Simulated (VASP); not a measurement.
## YHg: single point with LDA

YHg:

```xyz
2
Lattice="3.6820 0.0000 0.0000 0.0000 3.6820 0.0000 0.0000 0.0000 3.6820" Properties=species:S:1:pos:R:3 pbc="T T T"
Y     1.8410    1.8410    1.8410
Hg    0.0000    0.0000    0.0000
```

```
Program                 : VASP 6.6.1
Task                    : single point
Functional              : LDA
Potentials or basis     : VASP PAW LDA potentials, release 64 (Y_sv, Hg)
Cutoff                  : 520 eV
k mesh                  : 11 × 11 × 11
Occupations             : fermi-dirac, width 0.08 eV
Spin                    : no spin polarisation
Dipole correction       : no
k mesh for the DOS      : 17 × 17 × 17
Occupations for the DOS : tetrahedron
Further INCAR settings  : ALGO = Normal; EDIFF = 1e-06; NBANDS = 18
```

| Property | Result |
| --- | --- |
| Valence electrons inside the program's atomic spheres | Y 9.45; Hg 10.62 |

Levels at points of the mesh, in eV from the Fermi level:
| k point | band 8 | band 9 | band 10 | band 11 | band 12 | band 13 | band 14 | band 15 | band 16 | band 17 |
| --- | --- | --- | --- | --- | --- | --- | --- | --- | --- | --- |
| (0.00, 0.00, 0.00) | -7.23 | -7.23 | -7.23 | 0.23 | 0.23 | 3.77 | 3.77 | 3.77 | 4.43 | 4.43 |

Run time: 2.1 min on 1 thread of Intel Xeon 8481C, with other jobs on the host, peak memory 0.29 GiB.

Caveat: spin-orbit coupling is left out, which moves the levels of the heavy elements.
